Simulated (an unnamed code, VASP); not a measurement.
## Two plane-wave programs on In2BiP

```
In Bi P
1.0
     4.49984    0.00000    0.00000
    -2.24992    3.89698    0.00000
     0.00000    0.00000    7.49473
In Bi P
2 1 1
Direct
  0.00000 0.00000 0.47150
  0.66667 0.33333 0.03222
  0.00000 0.00000 0.86804
  0.66667 0.33333 0.37824
```

Alike in both runs: functional PBE; k mesh 12 × 12 × 6; occupations gaussian, width 0.1 eV; no spin polarisation.

The unnamed code relaxed the structure, and its values are those at the end. VASP's run is a single point on that final structure, the one shown.

```csv
,VASP,unnamed code
version,VASP 6.6.1,unnamed code
potentials or method,"VASP PAW PBE potentials, release 64 (In_d, Bi_d, P)","scalar-relativistic, plane waves, PAW"
plane-wave cutoff (eV),520,420
valence electrons in the cell,46,46
```

|  | VASP | unnamed code | unnamed code less VASP |
| --- | --- | --- | --- |
| gap on the k mesh at the Fermi level (eV) | none | none | - |
| pressure (GPa) | 0.0 | 0.0 | +0.04 |

A gap of «none» marks a metal or a gap that the smearing closes. With one functional, cell and mesh, what is left measures potentials, basis and numerics.

Neither program's run includes spin-orbit coupling.
